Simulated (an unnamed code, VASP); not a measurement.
SiPb in VASP and in the unnamed code

```
CELL_PARAMETERS angstrom
0.00000 2.91110 2.91110
2.91110 0.00000 2.91110
2.91110 2.91110 0.00000
ATOMIC_POSITIONS crystal
Pb 0.00000 0.00000 0.00000
Si 0.50000 0.50000 0.50000
```

Change from the starting cell: volume scaled by 0.98, PAW files.

Alike in both runs: task electric field gradients; functional PBE; k mesh 13 × 13 × 13; occupations fermi-dirac, width 0.05 eV; no spin polarisation.

```csv
,VASP,unnamed code
version,VASP 6.6.1,unnamed code
potentials or method,"VASP PAW PBE potentials, release 64 (Pb_d, Si)","PAW with the unnamed code's default frozen-core files, scalar-relativistic"
plane-wave cutoff (eV),520,420
valence electrons in the cell,18,18
```

```csv
,VASP,unnamed code,unnamed code less VASP
pressure (GPa),1.0,1.1,+0.04
```

Neither program's run includes spin-orbit coupling.

Run times:

|  | VASP | unnamed code |
| --- | --- | --- |
| wall time | not given | 4.3 s |
| run on | 1 core | 1 thread |
| processor | Intel Xeon 6975P-C (Granite Rapids) | not recorded |
| launch command | `mpirun -np 1 vasp_std > vasp.out` | `dft run input.yaml --threads 1 --pin off --max-ram 2048MiB --backend cpu --events-out ev --progress --plain --runs-dir out` |

Each run was timed once on a host shared with other jobs, which can slow it. A time includes anything else that the run computed. The unnamed code was a development build. These times show the scale of the cost.
